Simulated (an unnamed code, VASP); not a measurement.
## Two plane-wave programs on Cu19Ge

```
Cu Ge
1.0
     5.13209    0.00000    0.00000
    -2.56604    4.44452    0.00000
     0.00000    0.00000   20.38070
Cu Ge
19 1
Direct
  0.99977 0.99989 0.29447
  0.00000 0.50000 0.29439
  0.50011 0.99989 0.29447
  0.50011 0.50023 0.29447
  0.33333 0.16667 0.39602
  0.33369 0.66684 0.39628
  0.83316 0.16631 0.39628
  0.83316 0.66684 0.39628
  0.66354 0.33177 0.49832
  0.66667 0.83333 0.49818
  0.16823 0.33177 0.49832
  0.16823 0.83646 0.49832
  0.00024 0.00012 0.60337
  0.49988 0.49976 0.60337
  0.49988 0.00012 0.60337
  0.33575 0.66788 0.70766
  0.33333 0.16667 0.70878
  0.83212 0.66788 0.70766
  0.83212 0.16425 0.70766
  0.00000 0.50000 0.60230
```

Alike in both runs: functional PBE; k mesh 6 × 6 × 1; occupations methfessel-paxton of order 1, width 0.1 eV; no spin polarisation.

The unnamed code relaxed the structure, and its values are those at the end. VASP's run is a single point on that final structure, the one shown.

|  | VASP | unnamed code |
| --- | --- | --- |
| version | VASP 6.6.1 | unnamed code |
| potentials or method | VASP PAW PBE potentials, release 64 (Cu, Ge_d) | scalar-relativistic, plane waves, PAW |
| plane-wave cutoff (eV) | 520 | 420 |
| valence electrons in the cell | 223 | 375 |

The unnamed code gave:

| Property | Result |
| --- | --- |
| gap on the k mesh at the Fermi level (eV) | none |
| rms of the force components (eV/Å) | 0.002 |

**Question.** What did VASP give for the same quantities?

**Answer.** gap on the k mesh at the Fermi level (eV): none; rms of the force components (eV/Å): 0.008.

A gap of «none» marks a metal or a gap that the smearing closes. The functional is the same, so the differences come from potentials, cutoffs and numerics. VASP's potentials hold 223 valence electrons a cell and the unnamed code's 375, so a difference there can come from the potentials and not from the codes. The unnamed code's warnings: structure snapped to symmetry, vacuum density over bound.

Cost of the runs:

- unnamed code: 69 s of wall time on 4 threads of an Intel Xeon Platinum 8259CL (Skylake/Cascade Lake), started by `dft run input.yaml --threads 4 --pin off --max-ram 10240MiB --backend cpu --events-out ev --progress --plain --runs-dir out`.

Each time is that of a single run on a host shared with other jobs, which can slow it. The unnamed code's time covers its whole relaxation, of 3 steps. The unnamed code was a development build.
